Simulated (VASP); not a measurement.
# TePtS in VASP: further runs

TePtS is run at these levels: LDA, PBEsol; tasks: single point.

All numbers are computed with VASP 6.6.1; they aren't measurements. Logs are shortened: lines on timing, memory, paths and dates and some standing lists are left out, and cuts for length are marked.

### Step 1. The cell of the first run

The cell holds a slab with vacuum, 3 atoms: a = 3.732 Å, b = 3.732 Å, c = 30.106 Å, α = 90.00°, β = 90.00°, γ = 120.00°.

### Step 2. Single point, LDA

Input file INCAR:

```
PREC     = Accurate       # precision mode
ENCUT    = 520            # plane-wave cutoff, eV
EDIFF    = 1E-6           # SCF threshold, eV
ISMEAR   = -1             # smearing method
SIGMA    = 0.02           # smearing width, eV
LREAL    = False          # projectors in reciprocal space
LASPH    = True           # aspherical terms in the spheres
NELM     = 60             # most SCF steps
ALGO     = Normal         # electronic algorithm
ISIF     = 2              # what is computed and relaxed
LWAVE    = False          # write WAVECAR
LCHARG   = True           # write CHGCAR
LDIPOL   = True         
IDIPOL   = 3            
DIPOL    = 0.5 0.5 0.299
GGA      = CA             # functional
LELF     = True           # ELF
LVHAR    = True         
LVACPOTAV= True         
NBANDS   = 18             # bands
```

Input file KPOINTS:

```
regular mesh
0
Gamma
  12 12 1
```

Input file POSCAR:

```
TePtS
1.0
    3.7316549171      0.0000000000      0.0000000000
   -1.8658274586      3.2317079564      0.0000000000
    0.0000000000      0.0000000000     30.1057745008
Pt S Te
1 1 1
Direct
    0.0000000000      0.0000000000      0.3018513343
    0.3333333333      0.6666666667      0.3405877822
    0.6666666667      0.3333333333      0.2543987974
```

Potentials or basis: VASP PAW LDA potentials, release 64 (Pt, S, Te).

Command:

```sh
cat potpaw_LDA.64/Pt/POTCAR potpaw_LDA.64/S/POTCAR potpaw_LDA.64/Te/POTCAR > POTCAR
mpirun -np 1 vasp_std > vasp.out
```

OUTCAR:

```text
PREC = Accurate
   ENCUT = 520
   EDIFF = 1E-6
   ISMEAR = -1
   LREAL = False
   LASPH = True
   NELM = 60
   ISIF = 2
   GGA = CA

 ion  position               nearest neighbor table
   1  0.000  0.000  0.302-   2 2.45   2 2.45   2 2.45   3 2.59   3 2.59   3 2.59
   2  0.333  0.667  0.341-   1 2.45   1 2.45   1 2.45
   3  0.667  0.333  0.254-   1 2.59   1 2.59   1 2.59

  LATTYP: Found a hexagonal cell.
 ALAT       =     3.7316549171
 C/A-ratio  =     8.0676737720

  Lattice vectors:

 A1 = (   3.7316549171,   0.0000000000,   0.0000000000)
 A2 = (  -1.8658274586,   3.2317079564,   0.0000000000)
 A3 = (   0.0000000000,   0.0000000000,  30.1057745008)

Analysis of symmetry for initial positions (statically):
=====================================================================
 Subroutine PRICEL returns:
 Original cell was already a primitive cell.

 Routine SETGRP: Setting up the symmetry group for a
 hexagonal supercell.

 Subroutine GETGRP returns: Found  6 space group operations
 (whereof  6 operations were pure point group operations)
 out of a pool of 24 trial point group operations.

The static configuration has the point symmetry C_3v.

Analysis of symmetry for dynamics (positions and initial velocities):
=====================================================================
 Subroutine PRICEL returns:
 Original cell was already a primitive cell.

 Routine SETGRP: Setting up the symmetry group for a
 hexagonal supercell.

 Subroutine GETGRP returns: Found  6 space group operations
 (whereof  6 operations were pure point group operations)
 out of a pool of 24 trial point group operations.

The dynamic configuration has the point symmetry C_3v.

 Subroutine INISYM returns: Found  6 space group operations
 (whereof  6 operations are pure point group operations),
 and found     1 'primitive' translations

----------------------------------------------------------------------------------------

                                     Primitive cell

  volume of cell :     363.0642

  direct lattice vectors                    reciprocal lattice vectors
     3.731654917  0.000000000  0.000000000     0.267977619  0.154716951  0.000000000
    -1.865827459  3.231707956  0.000000000     0.000000000  0.309433901  0.000000000
     0.000000000  0.000000000 30.105774501     0.000000000  0.000000000  0.033216219

  length of vectors
     3.731654917  3.731654917 30.105774501     0.309433901  0.309433901  0.033216219

  position of ions in fractional coordinates (direct lattice)
     0.000000000  0.000000000  0.301851334
     0.333333333  0.666666667  0.340587782
     0.666666667  0.333333333  0.254398797

  ion indices of the primitive-cell ions
   primitive index   ion index
                 1           1
                 2           2
                 3           3

----------------------------------------------------------------------------------------

 KPOINTS: regular mesh

Automatic generation of k-mesh.
 Grid dimensions read from file:
 generate k-points for:   12   12    1

 Generating k-lattice:

  Cartesian coordinates                     Fractional coordinates (reciprocal lattice)
     0.022331468  0.012893079  0.000000000     0.083333333 -0.000000000  0.000000000
     0.000000000  0.025786158  0.000000000     0.000000000  0.083333333  0.000000000
     0.000000000  0.000000000  0.033216219     0.000000000  0.000000000  1.000000000

  Length of vectors
     0.025786158  0.025786158  0.033216219

  Shift w.r.t. Gamma in fractional coordinates (k-lattice)
     0.000000000  0.000000000  0.000000000

 Subroutine IBZKPT returns following result:
 ===========================================

 Found     19 irreducible k-points:

 Following reciprocal coordinates:
            Coordinates               Weight
  0.000000  0.000000  0.000000      1.000000
  0.083333 -0.000000  0.000000      6.000000
  0.166667 -0.000000  0.000000      6.000000
  0.250000 -0.000000  0.000000      6.000000
  0.333333 -0.000000  0.000000      6.000000
  0.416667 -0.000000  0.000000      6.000000
[... 11 lines left out ...]
  0.333333  0.250000  0.000000     12.000000
  0.333333  0.333333  0.000000      2.000000
   k-points           NKPTS =     19   k-points in BZ     NKDIM =     19   number of bands    NBANDS=     18
   number of dos      NEDOS =    301   number of ions     NIONS =      3
   total plane-waves  NPLWV = 175616
   dimension x,y,z NGX =    28 NGY =   28 NGZ =  224
   dimension x,y,z NGXF=    56 NGYF=   56 NGZF=  448
   ions per type =               1   1   1
   NGX,Y,Z   is equivalent  to a cutoff of  12.47, 12.47, 12.37 a.u.
   NGXF,Y,Z  is equivalent  to a cutoff of  24.95, 24.95, 24.74 a.u.
 SYSTEM =  unknown system
   PREC   = accura    normal or accurate (medium, high low for compatibility)
   ISTART =      0    job   : 0-new  1-cont  2-samecut
   ICHARG =      2    charge: 1-file 2-atom 10-const
   ISPIN  =      1    spin polarized calculation?
   LNONCOLLINEAR =      F non collinear calculations
   LSORBIT =      F    spin-orbit coupling
   LASPH  =      T    aspherical Exc in radial PAW
   ENCUT  =  520.0 eV  38.22 Ry    6.18 a.u.   6.94  6.94 55.98*2*pi/ulx,y,z
   NELM   =     60;   NELMIN=  2; NELMDL= -5     # of ELM steps
   EDIFF  = 0.1E-05   stopping-criterion for ELM
   LREAL  =      F    real-space projection
   EDIFFG = 0.1E-04   stopping-criterion for IOM
   NSW    =      0    number of steps for IOM
   IBRION =     -1    ionic relax: 0-MD 1-quasi-New 2-CG
   NFREE  =      0    steps in history (QN), initial steepest desc. (CG)
   ISIF   =      2    stress and relaxation
   ISYM   =      2    0-nonsym 1-usesym 2-fastsym
   POTIM  = 0.5000    time-step for ionic-motion
   TEBEG  =    0.0;   TEEND  =   0.0 temperature during run
   PSTRESS=    0.0 pullay stress
   NELECT =      22.0000    total number of electrons
   NUPDOWN=      -1.0000    fix difference up-down
   EMIN   =  10.00;   EMAX   =-10.00  energy-range for DOS
   EFERMI =   0.00;   METHOD = LEGACY
   ISMEAR =    -1;   SIGMA  =   0.02  broadening in eV -4-tet -1-fermi 0-gaus
   EFERMI_NEDOS =   21; number of points for ismear=-14 and -15
   IALGO  =     38    algorithm
   IMIX   =      4    mixing-type and parameters
     AMIX     =   0.40;   BMIX     =  1.00
     AMIX_MAG =   1.60;   BMIX_MAG =  1.00
  volume/ion in A,a.u.               =     121.02       816.69
  Fermi-wavevector in a.u.,A,eV,Ry     =   0.643015  1.215123  5.625582  0.413469
  Thomas-Fermi vector in A             =   1.709876
   LORBIT       =      0    0 simple, 1 ext, 2 COOP (PROOUT), +10 PAW based schemes
   GGA     = CA    functional components
   LHFCALC =     F    Hartree Fock is set to
   AEXX    =    0.0000 exact exchange contribution
   IVDW    =     0    specifies the selected vdW correction
   LEPSILON=     F    determine dielectric tensor
   LRPA    =     F    only Hartree local field effects (RPA)
 non-spin polarized calculation
  energy-cutoff  :      520.00
  volume of cell :      363.06
 maximum number of plane-waves:      9818
 NGX is ok and might be reduce to    28
   NGX = 13   NGY = 13   NGZ =111

 number of electron      21.9999999 magnetization

 dipolmoment           0.000000      0.000000      0.096073 electrons x Angstroem

 Free energy of the ion-electron system (eV)
  ---------------------------------------------------
  ext. energy  EPLUGINS =         0.00000000
  ---------------------------------------------------
  free energy    TOTEN  =       -16.69762041 eV

  energy without entropy =      -16.69762041  energy(sigma->0) =      -16.69762041

 E-fermi :  -3.0215     XC(G=0):  -2.3564

 val. band max:       -3.4574116288   @ k =   0.1667   0.0833   0.0000
 cond. band min:      -2.6058599248   @ k =   0.3333   0.3333   0.0000
 fundamental gap:      0.8515517040
 Fermi energy:        -3.0215224157

 k-point     1 :       0.0000    0.0000    0.0000
  band No.  band energies     occupation
      1     -17.1966      2.00000
      2     -14.9547      2.00000
      3      -9.0001      2.00000
      4      -9.0001      2.00000
      5      -8.7970      2.00000
      6      -6.7524      2.00000
[... 10 lines left out ...]
     17       2.2173      0.00000
     18       2.6097      0.00000

 k-point     2 :       0.0833   -0.0000    0.0000
  band No.  band energies     occupation
      1     -17.1132      2.00000
      2     -14.9565      2.00000
      3      -9.0515      2.00000
      4      -8.9528      2.00000
      5      -8.6807      2.00000
      6      -6.8435      2.00000
[... 10 lines left out ...]
     17       2.4334      0.00000
     18       2.7236      0.00000

 k-point     3 :       0.1667   -0.0000    0.0000
  band No.  band energies     occupation
      1     -16.8734      2.00000
      2     -14.9607      2.00000
      3      -9.0828      2.00000
      4      -8.8255      2.00000
      5      -8.4448      2.00000
      6      -7.1638      2.00000
[... 10 lines left out ...]
     17       2.7264      0.00000
     18       2.8720      0.00000

 k-point     4 :       0.2500   -0.0000    0.0000
  band No.  band energies     occupation
      1     -16.5142      2.00000
      2     -14.9586      2.00000
      3      -9.0420      2.00000
      4      -8.6670      2.00000
      5      -8.2525      2.00000
      6      -7.6608      2.00000
[... 270 lines left out ...]
      4      -8.7175      2.00000
      5      -8.2260      2.00000
      6      -7.6868      2.00000
[... 10 lines left out ...]
     17       4.4096      0.00000
     18       4.7438      0.00000

 k-point    18 :       0.3333    0.2500    0.0000
  band No.  band energies     occupation
      1     -15.6323      2.00000
      2     -14.6497      2.00000
      3      -9.4559      2.00000
      4      -8.7676      2.00000
      5      -8.3337      2.00000
      6      -7.4316      2.00000
[... 10 lines left out ...]
     17       4.6442      0.00000
     18       5.1142      0.00000

 k-point    19 :       0.3333    0.3333    0.0000
  band No.  band energies     occupation
      1     -15.6014      2.00000
      2     -14.5911      2.00000
      3      -9.2100      2.00000
      4      -9.0221      2.00000
      5      -8.5320      2.00000
      6      -7.2531      2.00000
[... 10 lines left out ...]
     17       4.7010      0.00000
     18       5.2960      0.00000

------------------------ aborting loop because EDIFF is reached ----------------------------------------

  FORCE on cell =-STRESS in cart. coord.  units (eV):
  Direction    XX          YY          ZZ          XY          YZ          ZX
  --------------------------------------------------------------------------------------
  -------------------------------------------------------------------------------------
  Total        0.0466634      0.0466634      0.0214569     -0.0000000      0.0000000      0.0000000
  in kB        0.2059224      0.2059224      0.0946876     -0.0000000      0.0000000      0.0000000
  external PRESSURE =       0.1688441 kB  Pullay stress =       0.0000000 kB

 VOLUME and BASIS-vectors are now :
 -----------------------------------------------------------------------------
  energy-cutoff  :      520.00
  volume of cell :      363.06
      direct lattice vectors                 reciprocal lattice vectors
     3.731654917  0.000000000  0.000000000     0.267977619  0.154716951  0.000000000
    -1.865827459  3.231707956  0.000000000     0.000000000  0.309433901  0.000000000
     0.000000000  0.000000000 30.105774501     0.000000000  0.000000000  0.033216219

 POSITION                                       TOTAL-FORCE (eV/Angst)
 -----------------------------------------------------------------------------------
      0.00000      0.00000      9.08747         0.000000      0.000000      0.014002
     -0.00000      2.15447     10.25366         0.000000     -0.000000      0.008091
      1.86583      1.07724      7.65887        -0.000000     -0.000000     -0.022093
 -----------------------------------------------------------------------------------
    total drift:                               -0.000000      0.000000      0.000001

  FREE ENERGIE OF THE ION-ELECTRON SYSTEM (eV)
  ---------------------------------------------------
  free  energy   TOTEN  =       -16.6976204075 eV

  energy  without entropy=      -16.6976204075  energy(sigma->0) =      -16.69762041

 vacuum level on the upper side and lower side of the slab         2.985         1.546
```

Run time: 3.2 min. Hardware: 1 thread of Intel Xeon 6975P-C, shared host; peak memory 0.42 GiB.

What came out:

```
Free energy            : -16.6976 eV
Largest force          : 0.022 eV/Å
Band gap on the k mesh : 0.85 eV, indirect (least direct gap 1.34 eV)
```

Forces on the atoms (eV/Å):
```
Pt   0.000  0.000  0.014
S    0.000  0.000  0.008
Te   0.000  0.000 -0.022
```

Levels at points of the mesh, in eV from the valence-band top:
```tsv
k point	band 9	band 10	band 11	band 12	band 13	band 14
(0.00, 0.00, 0.00)	-0.51	-0.04	-0.04	3.05	3.05	3.94
(0.50, 0.00, 0.00)	-2.34	-2.02	-1.43	2.19	2.60	4.00
```

Caveat: spin-orbit coupling is left out, which moves the levels of the heavy elements.

### Step 3. Single point, PBEsol

This run uses another cell than the first one, of 122.83 Å³/atom, 1.015 times its volume.

Input file INCAR:

```
SYSTEM = TePtS
  ALGO = Normal
  DIPOL = 0.5 0.5 0.299
  EDIFF = 1E-7
  ENCUT = 520
  GGA = PS
  IDIPOL = 3
  ISIF = 2
  ISMEAR = -1
  LASPH = .TRUE.
  LCHARG = .TRUE.
  LDIPOL = .TRUE.
  LELF = .TRUE.
  LREAL = .FALSE.
  LVACPOTAV = .TRUE.
  LVHAR = .TRUE.
  LWAVE = .FALSE.
  NBANDS = 18
  NELM = 80
  PREC = Accurate
  SIGMA = 0.02
```

Input file KPOINTS:

```
k-points
0
G
  12 12 1
  0 0 0
```

Input file POSCAR:

```
TePtS
1.0
    3.7594382124      0.0000000000      0.0000000000
   -1.8797191062      3.2557689959      0.0000000000
    0.0000000000      0.0000000000     30.1057745008
Pt S Te
1 1 1
Direct
    0.0000000000      0.0000000000      0.3018049374
    0.3333333333      0.6666666667      0.3407316314
    0.6666666667      0.3333333333      0.2543013451
```

Potentials or basis: VASP PAW PBE potentials, release 64 (Pt, S, Te).

Command:

```sh
cat potpaw_PBE.64/Pt/POTCAR potpaw_PBE.64/S/POTCAR potpaw_PBE.64/Te/POTCAR > POTCAR
mpirun -np 1 vasp_std > vasp.out
```

It took 4.6 min on 1 thread of Intel Xeon 6975P-C, shared host; peak memory 0.53 GiB.

Results (log left out):

| Quantity | Value |
| --- | --- |
| Free energy | -15.6785 eV |
| Largest force | 0.016 eV/Å |
| Band gap on the k mesh | 0.87 eV, indirect (least direct gap 1.34 eV) |

Forces in eV/Å, atoms in the order of the input:
```
Pt   0.000  0.000  0.004
S    0.000  0.000 -0.016
Te   0.000  0.000  0.012
```

Levels at points of the mesh, in eV from the valence-band top:
```csv
k point,band 8,band 9,band 10,band 11,band 12,band 13,band 14,band 15
"(0.00, 0.00, 0.00)",-1.74,-0.48,-0.06,-0.06,2.98,2.98,3.95,4.89
"(0.50, 0.00, 0.00)",-2.65,-2.30,-2.01,-1.41,2.17,2.56,3.99,5.59
```

Caveat: the PAW data sets were made with another functional, which shifts forces and pressure a little; spin-orbit coupling is left out, which moves the levels of the heavy elements.
